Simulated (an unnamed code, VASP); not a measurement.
## Two plane-wave programs on Sr

```xyz
1
Lattice="0.0000 2.9616 2.9616 2.9616 0.0000 2.9616 2.9616 2.9616 0.0000" Properties=species:S:1:pos:R:3 pbc="T T T"
Sr    0.0000    0.0000    0.0000
```

Alike in both runs: task single point; functional PBEsol; k mesh 10 × 10 × 10; occupations gaussian, width 0.05 eV; no spin polarisation.

```csv
,VASP,unnamed code
version,VASP 6.6.1,unnamed code
potentials or method,"VASP PAW PBE potentials, release 64 (Sr_sv)","scalar-relativistic, plane waves, PAW"
plane-wave cutoff (eV),500,420
valence electrons in the cell,10,10
```

|  | VASP | unnamed code | unnamed code less VASP |
| --- | --- | --- | --- |
| gap on the k mesh at the Fermi level (eV) | none | none | - |
| pressure (GPa) | -0.1 | -0.1 | -0.01 |

VASP's potentials were made for PBE, not for PBEsol. A gap of «none» marks a metal or a gap that the smearing closes. With one functional, cell and mesh, what is left measures potentials, basis and numerics.

Run times:

- unnamed code: 3.1 s of wall time on 1 thread (processor not recorded), started by `dft run input.yaml --threads 1 --pin off --max-ram 1331MiB --backend cpu --events-out ev --progress --plain --runs-dir out`.

Each run was timed once on a host shared with other jobs, which can slow it. A time includes anything else that the run computed. The unnamed code was a development build.
